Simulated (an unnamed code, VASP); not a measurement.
## One calculation of GaN, two programs

```
CELL_PARAMETERS angstrom
0.00000 2.24918 2.24918
2.24918 0.00000 2.24918
2.24918 2.24918 0.00000
ATOMIC_POSITIONS crystal
Ga 0.00000 0.00000 0.00000
N 0.25000 0.25000 0.25000
```

Alike in both runs: task single point; functional PBEsol; k mesh 10 × 10 × 10; occupations gaussian, width 0.02 eV; no spin polarisation.

```csv
,VASP,unnamed code
version,VASP 6.6.1,unnamed code
potentials or method,"VASP PAW PBE potentials, release 64 (Ga_d, N)","scalar-relativistic, plane waves, PAW"
plane-wave cutoff (eV),600,600
valence electrons in the cell,18,18
```

```csv
,VASP,unnamed code,unnamed code less VASP
gap on the k mesh at the Fermi level (eV),1.72,1.70,-0.015
least direct gap on the mesh (eV),1.72,1.70,-0.015
pressure (GPa),-0.4,0.0,+0.39
```

VASP's potentials were made for PBE, not for PBEsol, and the unnamed code warns of the same on its side. The functional is the same, so the differences come from potentials, cutoffs and numerics.

How long it took:

|  | VASP | unnamed code |
| --- | --- | --- |
| wall time | not given | 1.4 s |
| run on | 1 core | 2 threads |
| processor | Intel Xeon Platinum 8259CL (Skylake/Cascade Lake) | Intel Xeon 6975P-C (Granite Rapids) |
| launch command | `mpirun -np 1 vasp_std > vasp.out` | `dft run input.yaml --threads 2 --pin off --max-ram 5120MiB --backend cpu --events-out ev --progress --plain --runs-dir out` |

Each time is that of a single run on a host shared with other jobs, which can slow it. A time includes anything else that the run computed. The unnamed code was a development build. These times show the scale of the cost.
